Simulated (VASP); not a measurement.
A run of VASP 6.6.1 is set up as follows.

INCAR

```
SYSTEM = Ta2AlC2N
ALGO     = Normal         ! electronic algorithm
EDIFF    = 1E-7           ! SCF threshold, eV
EDIFFG   = -0.04          ! ionic threshold
ENCUT    = 700            ! plane-wave cutoff, eV
GGA      = PE             ! functional
GGA_COMPAT= .FALSE.      
IBRION   = 2              ! ionic algorithm
ISIF     = 3              ! what is computed and relaxed
ISMEAR   = 0              ! smearing method
LASPH    = .TRUE.         ! aspherical terms in the spheres
LCHARG   = .FALSE.        ! write CHGCAR
LREAL    = .FALSE.        ! projectors in reciprocal space
LWAVE    = .FALSE.        ! write WAVECAR
NELM     = 120            ! most SCF steps
NELMIN   = 4            
NSW      = 90             ! ionic steps
PREC     = Accurate       ! precision mode
SIGMA    = 0.1            ! smearing width, eV
```

File KPOINTS:

```
k-points
0
G
  6 6 6
  0 0 0
```

POSCAR

```
Ta2AlC2N
1.0
   -1.9423436500      1.9423436500      5.1790373600
    1.9423436500     -1.9423436500      5.1790373600
    1.9423436500      1.9423436500     -5.1790373600
Ta Al C N
2 1 2 1
Direct
    0.6457520100      0.6457520100      0.0000000000
    0.3542479900      0.3542479900      0.0000000000
    0.0000000000      0.0000000000      0.0000000000
    0.2500000000      0.7500000000      0.5000000000
    0.7500000000      0.2500000000      0.5000000000
    0.5000000000      0.5000000000      0.0000000000
```

Potentials or basis: VASP PAW PBE potentials, release 64 (Ta_sv_GW, Al, C, N).

Run with:

```console
$ cat potpaw_PBE.64/Ta_sv_GW/POTCAR potpaw_PBE.64/Al/POTCAR potpaw_PBE.64/C/POTCAR potpaw_PBE.64/N/POTCAR > POTCAR
$ mpirun -np 1 vasp_std > vasp.out
```

Question: Estimate the relaxed volume.

Answer: 17.33 Å³/atom.

Question: What does it give for the relaxed cell?

Answer: a = 7.439 Å, b = 7.439 Å, c = 7.439 Å, α = 149.79°, β = 149.79°, γ = 43.26°.

Final structure:
```cif
data_structure
_symmetry_space_group_name_H-M 'P 1'
_symmetry_Int_Tables_number 1
_cell_length_a 7.4389
_cell_length_b 7.4389
_cell_length_c 7.4389
_cell_angle_alpha 149.786
_cell_angle_beta 149.786
_cell_angle_gamma 43.255
_cell_volume 103.97
loop_
_atom_site_label
_atom_site_type_symbol
_atom_site_fract_x
_atom_site_fract_y
_atom_site_fract_z
_atom_site_occupancy
Ta1 Ta 0.79861 0.79861 0.00000 1
Ta2 Ta 0.20139 0.20139 0.00000 1
Al1 Al 0.00000 0.00000 0.00000 1
C1 C 0.25000 0.75000 0.50000 1
C2 C 0.75000 0.25000 0.50000 1
N1 N 0.50000 0.50000 0.00000 1
```

Caveat: the volume moved by over 15 % at a fixed basis, so the end points are rough.

The PBE cell relaxation behind this (6 atoms in its input) took 71 min (wall time) on one MPI rank of Intel Xeon Platinum 8375C (Ice Lake). The host was shared, so the time is rough.
